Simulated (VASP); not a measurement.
# Bi2B (Fd-3m) in VASP: notebook

The runs below take Bi2B through single point, relaxation of cell and atoms, with PBE.

All numbers are computed with VASP 6.6.1; they aren't measurements. Logs are shortened: lines on timing, memory, paths and dates and some standing lists are left out, and cuts for length are marked.

## 1. The cell of the first run

It takes space group Fd-3m (No. 227, cubic). The conventional cell has a = 8.255 Å, b = 8.255 Å, c = 8.255 Å, α = 90.00°, β = 90.00°, γ = 90.00°. Within 4.5 Å of B (site symmetry -43m) lie 12 Bi at 3.42 Å and 4 B at 3.57 Å. Within 3.8 Å of Bi (site symmetry -3m) lie 6 Bi at 2.92 Å and 6 B at 3.42 Å.

The cell was generated, and may not be a known phase.

## 2. Single point, PBE

The input, INCAR:

```
SYSTEM = Bi2B
PREC = Accurate
ENCUT = 500
EDIFF = 1E-6
ISMEAR = 0
SIGMA = 0.1
LREAL = .FALSE.
LASPH = .TRUE.
NELM = 120
ALGO = Normal
ISIF = 2
LWAVE = .FALSE.
LCHARG = .TRUE.
GGA = PE
LELF = .TRUE.
LVHAR = .TRUE.
NBANDS = 42
GGA_COMPAT = .FALSE.
```

The input, KPOINTS:

```
Automatic mesh
0
G
  4 4 4
  0 0 0
```

The input, POSCAR:

```
Bi2B
1.0
    0.0000000000      4.1277002100      4.1277002100
    4.1277002100      0.0000000000      4.1277002100
    4.1277002100      4.1277002100      0.0000000000
B Bi
2 4
Direct
    0.0000000000      0.0000000000      0.0000000000
    0.2500000000      0.2500000000      0.2500000000
    0.6250000000      0.6250000000      0.6250000000
    0.1250000000      0.6250000000      0.6250000000
    0.6250000000      0.6250000000      0.1250000000
    0.6250000000      0.1250000000      0.6250000000
```

Potentials or basis: VASP PAW PBE potentials, release 64 (B, Bi_d).

On the command line:

```bash
$ cat potpaw_PBE.64/B/POTCAR potpaw_PBE.64/Bi_d/POTCAR > POTCAR
$ mpirun -np 1 vasp_std > vasp.out
```

OUTCAR:

```text
SYSTEM = Bi2B
   PREC = Accurate
   ENCUT = 500
   EDIFF = 1E-6
   ISMEAR = 0
   LREAL = .FALSE.
   LASPH = .TRUE.
   NELM = 120
   ISIF = 2
   GGA = PE

 ion  position               nearest neighbor table
   1  0.000  0.000  0.000-
   2  0.250  0.250  0.250-
   3  0.625  0.625  0.625-   4 2.92   5 2.92   6 2.92   5 2.92   6 2.92   4 2.92
   4  0.125  0.625  0.625-   3 2.92   5 2.92   6 2.92   3 2.92   5 2.92   6 2.92
   5  0.625  0.625  0.125-   3 2.92   3 2.92   4 2.92   6 2.92   6 2.92   4 2.92
   6  0.625  0.125  0.625-   3 2.92   5 2.92   3 2.92   4 2.92   5 2.92   4 2.92

  LATTYP: Found a face centered cubic cell.
 ALAT       =     8.2554004200

  Lattice vectors:

 A1 = (   0.0000000000,   4.1277002100,   4.1277002100)
 A2 = (   4.1277002100,   0.0000000000,   4.1277002100)
 A3 = (   4.1277002100,   4.1277002100,   0.0000000000)

Analysis of symmetry for initial positions (statically):
=====================================================================
 Subroutine PRICEL returns:
 Original cell was already a primitive cell.

 Routine SETGRP: Setting up the symmetry group for a
 face centered cubic supercell.

 Subroutine GETGRP returns: Found 48 space group operations
 (whereof 24 operations were pure point group operations)
 out of a pool of 48 trial point group operations.

The static configuration has the point symmetry T_d .
 The point group associated with its full space group is O_h .

Analysis of symmetry for dynamics (positions and initial velocities):
=====================================================================
 Subroutine PRICEL returns:
 Original cell was already a primitive cell.

 Routine SETGRP: Setting up the symmetry group for a
 face centered cubic supercell.

 Subroutine GETGRP returns: Found 48 space group operations
 (whereof 24 operations were pure point group operations)
 out of a pool of 48 trial point group operations.

The dynamic configuration has the point symmetry T_d .
 The point group associated with its full space group is O_h .

 Subroutine INISYM returns: Found 48 space group operations
 (whereof 24 operations are pure point group operations),
 and found     1 'primitive' translations

----------------------------------------------------------------------------------------

                                     Primitive cell

  volume of cell :     140.6548

  direct lattice vectors                    reciprocal lattice vectors
     0.000000000  4.127700210  4.127700210    -0.121132828  0.121132828  0.121132828
     4.127700210  0.000000000  4.127700210     0.121132828 -0.121132828  0.121132828
     4.127700210  4.127700210  0.000000000     0.121132828  0.121132828 -0.121132828

  length of vectors
     5.837449618  5.837449618  5.837449618     0.209808213  0.209808213  0.209808213

  position of ions in fractional coordinates (direct lattice)
     0.000000000  0.000000000  0.000000000
     0.250000000  0.250000000  0.250000000
     0.625000000  0.625000000  0.625000000
     0.125000000  0.625000000  0.625000000
     0.625000000  0.625000000  0.125000000
     0.625000000  0.125000000  0.625000000

  ion indices of the primitive-cell ions
   primitive index   ion index
                 1           1
                 2           2
                 3           3
                 4           4
                 5           5
                 6           6

----------------------------------------------------------------------------------------

 KPOINTS: Automatic mesh

Automatic generation of k-mesh.
 Grid dimensions read from file:
 generate k-points for:    4    4    4

 Generating k-lattice:

  Cartesian coordinates                     Fractional coordinates (reciprocal lattice)
    -0.030283207  0.030283207  0.030283207     0.250000000  0.000000000  0.000000000
     0.030283207 -0.030283207  0.030283207     0.000000000  0.250000000  0.000000000
     0.030283207  0.030283207 -0.030283207     0.000000000  0.000000000  0.250000000

  Length of vectors
     0.052452053  0.052452053  0.052452053

  Shift w.r.t. Gamma in fractional coordinates (k-lattice)
     0.000000000  0.000000000  0.000000000

 Subroutine IBZKPT returns following result:
 ===========================================

 Found      8 irreducible k-points:

 Following reciprocal coordinates:
            Coordinates               Weight
  0.000000  0.000000  0.000000      1.000000
  0.250000  0.000000  0.000000      8.000000
  0.500000  0.000000  0.000000      4.000000
  0.250000  0.250000  0.000000      6.000000
  0.500000  0.250000  0.000000     24.000000
 -0.250000  0.250000  0.000000     12.000000
  0.500000  0.500000  0.000000      3.000000
 -0.250000  0.500000  0.250000      6.000000
   k-points           NKPTS =      8   k-points in BZ     NKDIM =      8   number of bands    NBANDS=     42
   number of dos      NEDOS =    301   number of ions     NIONS =      6
   total plane-waves  NPLWV = 110592
   dimension x,y,z NGX =    48 NGY =   48 NGZ =   48
   dimension x,y,z NGXF=    96 NGYF=   96 NGZF=   96
   ions per type =               2   4
   NGX,Y,Z   is equivalent  to a cutoff of  13.67, 13.67, 13.67 a.u.
   NGXF,Y,Z  is equivalent  to a cutoff of  27.34, 27.34, 27.34 a.u.
 SYSTEM =  Bi2B
   PREC   = accura    normal or accurate (medium, high low for compatibility)
   ISTART =      0    job   : 0-new  1-cont  2-samecut
   ICHARG =      2    charge: 1-file 2-atom 10-const
   ISPIN  =      1    spin polarized calculation?
   LNONCOLLINEAR =      F non collinear calculations
   LSORBIT =      F    spin-orbit coupling
   LASPH  =      T    aspherical Exc in radial PAW
   ENCUT  =  500.0 eV  36.75 Ry    6.06 a.u.  10.64 10.64 10.64*2*pi/ulx,y,z
   NELM   =    120;   NELMIN=  2; NELMDL= -5     # of ELM steps
   EDIFF  = 0.1E-05   stopping-criterion for ELM
   LREAL  =      F    real-space projection
   EDIFFG = 0.1E-04   stopping-criterion for IOM
   NSW    =      0    number of steps for IOM
   IBRION =     -1    ionic relax: 0-MD 1-quasi-New 2-CG
   NFREE  =      0    steps in history (QN), initial steepest desc. (CG)
   ISIF   =      2    stress and relaxation
   ISYM   =      2    0-nonsym 1-usesym 2-fastsym
   POTIM  = 0.5000    time-step for ionic-motion
   TEBEG  =    0.0;   TEEND  =   0.0 temperature during run
   PSTRESS=    0.0 pullay stress
   NELECT =      66.0000    total number of electrons
   NUPDOWN=      -1.0000    fix difference up-down
   EMIN   =  10.00;   EMAX   =-10.00  energy-range for DOS
   EFERMI =   0.00;   METHOD = LEGACY
   ISMEAR =     0;   SIGMA  =   0.10  broadening in eV -4-tet -1-fermi 0-gaus
   EFERMI_NEDOS =   21; number of points for ismear=-14 and -15
   IALGO  =     38    algorithm
   IMIX   =      4    mixing-type and parameters
     AMIX     =   0.40;   BMIX     =  1.00
     AMIX_MAG =   1.60;   BMIX_MAG =  1.00
  volume/ion in A,a.u.               =      23.44       158.20
  Fermi-wavevector in a.u.,A,eV,Ry     =   1.272149  2.404013 22.019168  1.618363
  Thomas-Fermi vector in A             =   2.405043
   LORBIT       =      0    0 simple, 1 ext, 2 COOP (PROOUT), +10 PAW based schemes
   GGA     = PE    functional components
   LHFCALC =     F    Hartree Fock is set to
   AEXX    =    0.0000 exact exchange contribution
   IVDW    =     0    specifies the selected vdW correction
   LEPSILON=     F    determine dielectric tensor
   LRPA    =     F    only Hartree local field effects (RPA)
 non-spin polarized calculation
 Gauss-broadening in eV      SIGMA  =   0.10
  energy-cutoff  :      500.00
  volume of cell :      140.65
 maximum number of plane-waves:      3591
 NGX is ok and might be reduce to    48
   NGX = 21   NGY = 21   NGZ = 21

 number of electron      65.9999992 magnetization

 Free energy of the ion-electron system (eV)
  ---------------------------------------------------
  ext. energy  EPLUGINS =         0.00000000
  ---------------------------------------------------
  free energy    TOTEN  =       -16.37855226 eV

  energy without entropy =      -16.36035482  energy(sigma->0) =      -16.36945354

 E-fermi :   7.6492     XC(G=0): -10.4115

 val. band max:        7.4802556324   @ k =   0.5000   0.5000   0.0000
 cond. band min:       7.7225594601   @ k =   0.5000   0.2500   0.0000
 fundamental gap:      0.2423038276
 Fermi energy:         7.6491971594

 k-point     1 :       0.0000    0.0000    0.0000
  band No.  band energies     occupation
      1     -16.2005      2.00000
      2     -15.9144      2.00000
      3     -15.9144      2.00000
      4     -15.9144      2.00000
      5     -15.8794      2.00000
      6     -15.8794      2.00000
[... 34 lines left out ...]
     41      13.2261      0.00000
     42      14.7951      0.00000

 k-point     2 :       0.2500    0.0000    0.0000
  band No.  band energies     occupation
      1     -16.1190      2.00000
      2     -15.8885      2.00000
      3     -15.8885      2.00000
      4     -15.8763      2.00000
      5     -15.7807      2.00000
      6     -15.7807      2.00000
[... 34 lines left out ...]
     41      12.7631      0.00000
     42      13.3821      0.00000

 k-point     3 :       0.5000    0.0000    0.0000
  band No.  band energies     occupation
      1     -16.0472      2.00000
      2     -15.8788      2.00000
      3     -15.8788      2.00000
      4     -15.7438      2.00000
      5     -15.5449      2.00000
      6     -15.5190      2.00000
[... 34 lines left out ...]
     41      10.8235      0.00000
     42      13.5556      0.00000

 k-point     4 :       0.2500    0.2500    0.0000
  band No.  band energies     occupation
      1     -16.0799      2.00000
      2     -15.9031      2.00000
      3     -15.8529      2.00000
      4     -15.8081      2.00000
      5     -15.8081      2.00000
      6     -15.7586      2.00000
[... 34 lines left out ...]
     41      11.9139      0.00000
     42      12.3576      0.00000

 k-point     5 :       0.5000    0.2500    0.0000
  band No.  band energies     occupation
      1     -15.9709      2.00000
      2     -15.8467      2.00000
      3     -15.8231      2.00000
      4     -15.7734      2.00000
      5     -15.6384      2.00000
      6     -15.5572      2.00000
[... 34 lines left out ...]
     41      10.9817      0.00000
     42      11.3558      0.00000

 k-point     6 :      -0.2500    0.2500    0.0000
  band No.  band energies     occupation
      1     -16.0117      2.00000
      2     -15.8519      2.00000
      3     -15.8495      2.00000
      4     -15.7855      2.00000
      5     -15.7448      2.00000
      6     -15.5780      2.00000
[... 34 lines left out ...]
     41      11.1825      0.00000
     42      11.9423      0.00000

 k-point     7 :       0.5000    0.5000    0.0000
  band No.  band energies     occupation
      1     -15.9147      2.00000
      2     -15.9147      2.00000
      3     -15.6732      2.00000
      4     -15.6732      2.00000
      5     -15.6283      2.00000
      6     -15.6283      2.00000
[... 34 lines left out ...]
     41      10.3663      0.00000
     42      10.3663      0.00000

 k-point     8 :      -0.2500    0.5000    0.2500
  band No.  band energies     occupation
      1     -15.8289      2.00000
      2     -15.8289      2.00000
      3     -15.8177      2.00000
      4     -15.8177      2.00000
      5     -15.5798      2.00000
      6     -15.5798      2.00000
[... 34 lines left out ...]
     41      11.0501      0.00000
     42      11.0501      0.00000

------------------------ aborting loop because EDIFF is reached ----------------------------------------

  FORCE on cell =-STRESS in cart. coord.  units (eV):
  Direction    XX          YY          ZZ          XY          YZ          ZX
  --------------------------------------------------------------------------------------
  -------------------------------------------------------------------------------------
  Total       17.9661437     17.9661437     17.9661437     -0.0000000      0.0000000      0.0000000
  in kB      204.6496539    204.6496539    204.6496539     -0.0000000      0.0000000      0.0000000
  external PRESSURE =     204.6496539 kB  Pullay stress =       0.0000000 kB

 VOLUME and BASIS-vectors are now :
 -----------------------------------------------------------------------------
  energy-cutoff  :      500.00
  volume of cell :      140.65
      direct lattice vectors                 reciprocal lattice vectors
     0.000000000  4.127700210  4.127700210    -0.121132828  0.121132828  0.121132828
     4.127700210  0.000000000  4.127700210     0.121132828 -0.121132828  0.121132828
     4.127700210  4.127700210  0.000000000     0.121132828  0.121132828 -0.121132828

 POSITION                                       TOTAL-FORCE (eV/Angst)
 -----------------------------------------------------------------------------------
      0.00000      0.00000      0.00000         0.000000     -0.000000      0.000000
      2.06385      2.06385      2.06385        -0.000000      0.000000     -0.000000
      5.15963      5.15963      5.15963        -0.000000     -0.000000      0.000000
      5.15963      3.09578      3.09578        -0.000000     -0.000000      0.000000
      3.09578      3.09578      5.15963        -0.000000     -0.000000      0.000000
      3.09578      5.15963      3.09578        -0.000000     -0.000000      0.000000
 -----------------------------------------------------------------------------------
    total drift:                                0.000000      0.000000      0.000000

  FREE ENERGIE OF THE ION-ELECTRON SYSTEM (eV)
  ---------------------------------------------------
  free  energy   TOTEN  =       -16.3785522609 eV

  energy  without entropy=      -16.3603548172  energy(sigma->0) =      -16.36945354
```

It took 70 s on 1 thread of Intel Xeon (Emerald Rapids), shared host; peak memory 0.32 GiB.

What came out:

```yaml
Free_energy: -16.3786 eV
Pressure: 20.5 GPa
Band_gap_on_the_k_mesh: zero (bands 33 and 34 overlap by 0.92 eV)
```

Levels at points of the mesh, in eV from the Fermi level:
```tsv
k point	band 31	band 32	band 33	band 34	band 35	band 36
(0.00, 0.00, 0.00)	-2.41	-2.41	-0.57	-0.57	-0.57	2.30
(0.50, 0.00, 0.00)	-0.98	-0.55	-0.41	-0.41	0.80	1.29
(0.50, 0.50, 0.00)	-0.17	-0.17	0.32	0.32	0.33	0.33
```

Caveat: the cell stands under pressure; spin-orbit coupling is left out, which moves the levels of the heavy elements.

## 3. Single point, PBE

This run uses another cell than the first one, of 30.84 Å³/atom.

The input, INCAR:

```
ALGO = Normal
EDIFF = 1E-6
ENCUT = 500
GGA = PE
GGA_COMPAT = False
ISIF = 2
ISMEAR = 0
LASPH = True
LCHARG = False
LREAL = False
LWAVE = False
NBANDS = 42
NELM = 120
PREC = Accurate
SIGMA = 0.1
```

The input, KPOINTS:

```
k-points
0
Gamma
  4 4 4
```

Changes to POSCAR since step 2:

```diff
@@ -2,5 +2,5 @@
 1.0
-    0.0000000000      4.1277002100      4.1277002100
-    4.1277002100      0.0000000000      4.1277002100
-    4.1277002100      4.1277002100      0.0000000000
+    0.0000000000      4.5227773588      4.5227773588
+    4.5227773588      0.0000000000      4.5227773588
+    4.5227773588      4.5227773588      0.0000000000
 B Bi
```

Potentials or basis: VASP PAW PBE potentials, release 64 (B, Bi_d).

On the command line:

```bash
$ cat potpaw_PBE.64/B/POTCAR potpaw_PBE.64/Bi_d/POTCAR > POTCAR
$ mpirun -np 1 vasp_std > vasp.out
```

It took 60 s on 1 thread of Intel Xeon (Emerald Rapids), shared host; peak memory 0.32 GiB.

It converged, with:

```
Free energy            : -18.5993 eV
Pressure               : 0.2 GPa
Band gap on the k mesh : zero (bands 33 and 34 overlap by 1.07 eV)
```

Levels at points of the mesh, in eV from the Fermi level:
```tsv
k point	band 29	band 30	band 31	band 32	band 33	band 34	band 35	band 36	band 37	band 38
(0.00, 0.00, 0.00)	-3.46	-3.46	-1.67	-1.67	-0.13	-0.13	-0.13	1.83	1.83	1.83
(0.50, 0.00, 0.00)	-3.04	-0.77	-0.77	-0.31	-0.15	-0.15	0.06	0.70	1.49	1.70
(0.50, 0.50, 0.00)	-1.59	-1.59	-0.13	-0.13	-0.04	-0.04	0.36	0.36	1.26	1.26
```

Caveat: spin-orbit coupling is left out, which moves the levels of the heavy elements.

## 4. Relaxation of cell and atoms, PBE

The input, INCAR:

```
PREC = Accurate
ENCUT = 500
EDIFF = 1E-7
ISMEAR = 0
SIGMA = 0.1
LREAL = F
LASPH = T
NELM = 120
ALGO = Normal
ISIF = 3
LWAVE = F
LCHARG = F
GGA = PE
IBRION = 2
NSW = 90
EDIFFG = -0.04
GGA_COMPAT = F
NELMIN = 4
```

The input, KPOINTS:

```
Automatic mesh
0
Gamma
  4 4 4
```

Changes to POSCAR since step 3:

```diff
@@ -2,5 +2,5 @@
 1.0
-    0.0000000000      4.5227773588      4.5227773588
-    4.5227773588      0.0000000000      4.5227773588
-    4.5227773588      4.5227773588      0.0000000000
+    0.0000000000      4.1277002100      4.1277002100
+    4.1277002100      0.0000000000      4.1277002100
+    4.1277002100      4.1277002100      0.0000000000
 B Bi
```

On the command line:

```bash
$ cat potpaw_PBE.64/B/POTCAR potpaw_PBE.64/Bi_d/POTCAR > POTCAR
$ mpirun -np 1 vasp_std > vasp.out
```

Wall time 4.1 min (1 thread of Intel Xeon (Emerald Rapids), shared host); peak memory 0.34 GiB.

Results (log left out):

| Property | Result |
| --- | --- |
| Free energy | -18.5931 eV |
| Relaxed volume | 31.01 Å³/atom |
| Relaxed cell | a = 6.408 Å, b = 6.408 Å, c = 6.408 Å, α = 60.00°, β = 60.00°, γ = 60.00° |
| Space group after relaxing (to 0.1 Å) | Fd-3m (No. 227) |
| Energy gained by relaxing | 369.1 meV/atom |
| Ionic steps | 4 |
| Pressure after relaxing | 0.0 GPa |
| Band gap on the k mesh | zero (bands 33 and 34 overlap by 1.07 eV) |

Step by step:
| step | energy change (eV) | largest force (eV/Å) | pressure (GPa) | volume (Å³) |
| --- | --- | --- | --- | --- |
| 1 | 0.0000 | 0.0000 | 20.46 | 140.65 |
| 2 | -1.8949 | 0.0000 | -3.75 | 210.81 |
| 3 | -2.2137 | 0.0000 | 0.24 | 184.71 |
| 4 | -2.2145 | 0.0000 | -0.03 | 186.04 |

Final structure:
```
B Bi
1.0
     0.00000    4.53094    4.53094
     4.53094    0.00000    4.53094
     4.53094    4.53094    0.00000
B Bi
2 4
Direct
  0.00000 0.00000 0.00000
  0.25000 0.25000 0.25000
  0.62500 0.62500 0.62500
  0.12500 0.62500 0.62500
  0.62500 0.62500 0.12500
  0.62500 0.12500 0.62500
```

Levels at points of the mesh, in eV from the Fermi level:
```csv
k point,band 31,band 32,band 33,band 34,band 35,band 36
"(0.00, 0.00, 0.00)",-1.66,-1.66,-0.12,-0.12,-0.12,1.82
"(0.50, 0.00, 0.00)",-0.76,-0.30,-0.15,-0.15,0.05,0.69
"(0.50, 0.50, 0.00)",-0.13,-0.13,-0.04,-0.04,0.36,0.36
```

Caveat: the volume moved by over 15 % at a fixed basis, so the end points are rough; spin-orbit coupling is left out, which moves the levels of the heavy elements.

## 5. Overview

```tsv
task	cell	gap on the mesh (eV)	pressure (GPa)
single point	a = 5.837 Å, angles 60.0°, 6 atoms	none	20.5
single point	a = 6.396 Å, angles 60.0°, 6 atoms	none	0.2
relaxation of cell and atoms	relaxed from a = 5.837 Å, angles 60.0°, 6 atoms	none	0.0
```

Alike in all rows: level PBE; potentials or basis VASP PAW PBE potentials, release 64 (B, Bi_d); no spin polarisation; k mesh 4 × 4 × 4; cutoff (eV) 500; smearing gaussian 0.1 eV.

Caveats: spin-orbit coupling is left out, which moves the levels of the heavy elements; the cell stands under pressure (at least some runs); the volume moved by over 15 % at a fixed basis, so the end points are rough (at least some runs).

Absolute energies hang on the potentials; compare differences alone.

The gap in the log of VASP goes by the Fermi energy; the results here count the filled bands.